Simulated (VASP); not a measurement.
# AlIn2As2P (P4mm) in VASP: further runs, part 2 of 2

VASP 6.6.1. The steps go on from the part before.

### Step 4. Relaxation of cell and atoms, PBE

This run uses another cell than the first one, of 33.06 Å³/atom.

Input file INCAR:

```
  PREC = Accurate
  ENCUT = 600
  EDIFF = 1E-6
  ISMEAR = 0
  SIGMA = 0.1
  LREAL = F
  LASPH = T
  NELM = 60
  ALGO = Normal
  ISIF = 3
  LWAVE = F
  LCHARG = F
  GGA = PE
  IBRION = 2
  NSW = 100
  EDIFFG = -0.01
```

Input file KPOINTS:

```
Automatic mesh
0
Gamma
  8 8 4
```

Input file POSCAR:

```
AlIn2As2P
1.0
    4.7027617258      0.0000000000      0.0000000000
    0.0000000000      4.7027617258      0.0000000000
    0.0000000000      0.0000000000      8.9678385402
Al In P As
1 2 1 2
Direct
    0.0000000000      0.0000000000      0.7629820187
    0.5000000000      0.5000000000      0.2201155528
    0.0000000000      0.0000000000      0.1176553188
    0.0000000000      0.0000000000      0.4981171389
    0.5000000000      0.0000000000      0.4184105355
    0.0000000000      0.5000000000      0.4184105355
```

Potentials or basis: VASP PAW PBE potentials, release 64 (Al, In_d, P, As).

On the command line:

```sh
$ cat potpaw_PBE.64/Al/POTCAR potpaw_PBE.64/In_d/POTCAR potpaw_PBE.64/P/POTCAR potpaw_PBE.64/As/POTCAR > POTCAR
$ mpirun -np 1 vasp_std > vasp.out
```

OUTCAR:

```text
PREC = Accurate
   ENCUT = 600
   EDIFF = 1E-6
   ISMEAR = 0
   LREAL = F
   LASPH = T
   NELM = 60
   ISIF = 3
   GGA = PE
   IBRION = 2
   NSW = 100
   EDIFFG = -0.01

 ion  position               nearest neighbor table
   1  0.000  0.000  0.763-   4 2.38   3 3.18
   2  0.500  0.500  0.220-   5 2.95   6 2.95   5 2.95   6 2.95   3 3.45   3 3.45   3 3.45   3 3.45

   3  0.000  0.000  0.118-   1 3.18   4 3.41   2 3.45   2 3.45   2 3.45   2 3.45
   4  0.000  0.000  0.498-   1 2.38   5 2.46   6 2.46   6 2.46   5 2.46   3 3.41
   5  0.500  0.000  0.418-   4 2.46   4 2.46   2 2.95   2 2.95
   6  0.000  0.500  0.418-   4 2.46   4 2.46   2 2.95   2 2.95

  LATTYP: Found a simple tetragonal cell.
 ALAT       =     4.7027617258
 C/A-ratio  =     1.9069302387

  Lattice vectors:

 A1 = (   4.7027617258,   0.0000000000,   0.0000000000)
 A2 = (   0.0000000000,   4.7027617258,   0.0000000000)
 A3 = (   0.0000000000,   0.0000000000,   8.9678385402)

Analysis of symmetry for initial positions (statically):
=====================================================================
 Subroutine PRICEL returns:
 Original cell was already a primitive cell.

 Routine SETGRP: Setting up the symmetry group for a
 simple tetragonal supercell.
[... 291 lines left out ...]
  free  energy   TOTEN  =       -20.7011905973 eV

  energy  without entropy=      -20.6748975556  energy(sigma->0) =      -20.68804408

[... ionic steps 4 to 22 ...]

--------------------------------------- Ionic step       23  -------------------------------------------

 number of electron      43.9999997 magnetization

------------------------ aborting loop because EDIFF is reached ----------------------------------------
[... 75 lines left out ...]
--------------------------------------- Ionic step       25  -------------------------------------------

 number of electron      43.9999996 magnetization

 Free energy of the ion-electron system (eV)
  ---------------------------------------------------
  ext. energy  EPLUGINS =         0.00000000
  ---------------------------------------------------
  free energy    TOTEN  =       -20.79086110 eV

  energy without entropy =      -20.77945631  energy(sigma->0) =      -20.78515871

 E-fermi :   3.5622     XC(G=0):  -8.2176

 val. band max:        3.5511538544   @ k =   0.3750   0.2500   0.2500
 cond. band min:       3.5800369237   @ k =   0.5000   0.1250   0.5000
 fundamental gap:      0.0288830694
 Fermi energy:         3.5622189407

 k-point     1 :       0.0000    0.0000    0.0000
  band No.  band energies     occupation
      1     -11.1178      2.00000
      2     -11.0532      2.00000
      3     -11.0346      2.00000
      4     -10.9867      2.00000
      5     -10.9867      2.00000
      6     -10.7789      2.00000
[... 685 lines left out ...]
     25       5.2583      0.00000
     26       5.3579      0.00000

 [... further k-points ...]

------------------------ aborting loop because EDIFF is reached ----------------------------------------

  FORCE on cell =-STRESS in cart. coord.  units (eV):
  Direction    XX          YY          ZZ          XY          YZ          ZX
  --------------------------------------------------------------------------------------
  -------------------------------------------------------------------------------------
  Total       -0.0484159     -0.0484159     -0.0396133      0.0000000     -0.0000000      0.0000000
  in kB       -0.4083639     -0.4083639     -0.3341183      0.0000000     -0.0000000      0.0000000
  external PRESSURE =      -0.3836154 kB  Pullay stress =       0.0000000 kB
[... 21 lines left out ...]
  FREE ENERGIE OF THE ION-ELECTRON SYSTEM (eV)
  ---------------------------------------------------
  free  energy   TOTEN  =       -20.7908610982 eV

  energy  without entropy=      -20.7794563132  energy(sigma->0) =      -20.78515871

 reached required accuracy - stopping structural energy minimisation
```

OSZICAR:

```text
N       E                     dE             d eps       ncg     rms          rms(c)
DAV:   1     0.357381345358E+03    0.35738E+03   -0.20310E+04  2340   0.179E+03
DAV:   2     0.252828158110E+02   -0.33210E+03   -0.32666E+03  2400   0.395E+02
DAV:   3    -0.187784940231E+02   -0.44061E+02   -0.42790E+02  3094   0.151E+02
[... 219 lines left out ...]
DAV:   1    -0.207911900103E+02   -0.38830E-03   -0.23717E-02  3648   0.139E+00    0.108E-01
DAV:   2    -0.207908968511E+02    0.29316E-03   -0.99257E-04  3098   0.404E-01    0.383E-02
DAV:   3    -0.207908605845E+02    0.36267E-04   -0.15112E-04  2882   0.159E-01    0.135E-02
DAV:   4    -0.207908606269E+02   -0.42439E-07   -0.10469E-05  3058   0.252E-02    0.138E-02
DAV:   5    -0.207908610982E+02   -0.47127E-06   -0.47664E-07  1212   0.491E-03
  25 F= -.20790861E+02 E0= -.20785159E+02  d E =-.602159E-04
```

Run time: 1.5 h. Hardware: 1 thread of Intel Xeon 6975P-C (Granite Rapids), shared host; peak memory 0.56 GiB.

Results:

- Free energy: -20.7909 eV
- Relaxed volume: 31.66 Å³/atom
- Relaxed cell: a = 4.555 Å, b = 4.555 Å, c = 9.157 Å, α = 90.00°, β = 90.00°, γ = 90.00°
- Space group after relaxing (to 0.1 Å): P4mm (No. 99)
- Energy gained by relaxing: 17.8 meV/atom
- Ionic steps: 25
- Pressure after relaxing: 0.0 GPa
- Largest force after relaxing: 0.007 eV/Å
- Band gap on the k mesh: zero (bands 22 and 23 overlap by 0.48 eV)

Forces in eV/Å, atoms in the order of the input:
```
Al   0.000  0.000  0.002
In   0.000  0.000 -0.007
In   0.000  0.000  0.006
P    0.000  0.000 -0.002
As   0.000  0.000  0.001
As   0.000  0.000  0.001
```

Step by step:
```csv
step,energy change (eV),largest force (eV/Å),pressure (GPa),volume (Å³)
1,0.0000,0.4758,0.35,198.33
2,-0.0140,0.2426,0.02,200.40
3,-0.0173,0.2123,-0.22,202.01
4,-0.0291,0.1822,-0.27,201.76
5,-0.0545,0.2508,-0.38,200.95
6,-0.0212,0.4553,-0.66,199.08
7,-0.0568,0.2864,-0.45,200.53
8,-0.0685,0.2850,-0.27,198.27
9,-0.0751,0.2718,-0.01,195.35
10,-0.0831,0.2200,-0.05,194.87
11,-0.0986,0.0797,-0.06,193.42
12,-0.0919,0.2015,-0.02,190.54
13,-0.1018,0.0899,-0.06,192.37
14,-0.1038,0.1103,0.00,191.56
15,-0.1041,0.1247,0.04,190.93
16,-0.1052,0.0507,0.01,190.68
17,-0.1055,0.0404,-0.02,190.40
18,-0.1055,0.0346,-0.01,190.47
19,-0.1060,0.0358,-0.01,190.37
20,-0.1065,0.0595,0.01,190.13
21,-0.1067,0.0265,0.00,190.15
22,-0.1067,0.0247,0.00,190.15
23,-0.1068,0.0177,-0.02,190.15
24,-0.1069,0.0063,-0.05,190.14
25,-0.1069,0.0069,-0.04,189.96
```

Final structure:
```
CELL_PARAMETERS angstrom
4.55468 0.00000 0.00000
0.00000 4.55468 0.00000
0.00000 0.00000 9.15662
ATOMIC_POSITIONS crystal
Al 0.00000 0.00000 0.78292
In 0.50000 0.50000 0.19648
In 0.00000 0.00000 0.10853
P 0.00000 0.00000 0.52052
As 0.50000 0.00000 0.41362
As 0.00000 0.50000 0.41362
```

Caveat: semilocal functionals underestimate gaps, and a narrow one can read as zero; spin-orbit coupling is left out, which moves the levels of the heavy elements.

### Step 5. Overview

```tsv
task	cell	k mesh	cutoff (eV)	gap on the mesh (eV)	pressure (GPa)	relaxed volume (Å³/atom)	largest force (eV/Å)
single point	a = 4.555, b = 4.555, c = 9.136 Å, 6 atoms, atomic positions A	8 × 8 × 4	520	none	0.0	-	0.01
relaxation of cell and atoms	relaxed from a = 4.228, b = 4.228, c = 7.449 Å, 6 atoms, atomic positions B	4 × 4 × 4	600	none	0.1	32.93	0.04
relaxation of cell and atoms	relaxed from a = 4.703, b = 4.703, c = 8.968 Å, 6 atoms, atomic positions C	8 × 8 × 4	600	none	0.0	31.66	0.01
```

Alike in all rows: level PBE; potentials or basis VASP PAW PBE potentials, release 64 (Al, In_d, P, As); no spin polarisation; smearing gaussian 0.1 eV.

Caveats: some runs use coarse meshes; semilocal functionals underestimate gaps, and a narrow one can read as zero; spin-orbit coupling is left out, which moves the levels of the heavy elements; the volume moved by over 15 % at a fixed basis, so the end points are rough (at least some runs).

Total energies depend on the potentials used, so only differences within one code and one set of settings carry meaning.

The gap in the log of VASP goes by the Fermi energy; the results here count the filled bands.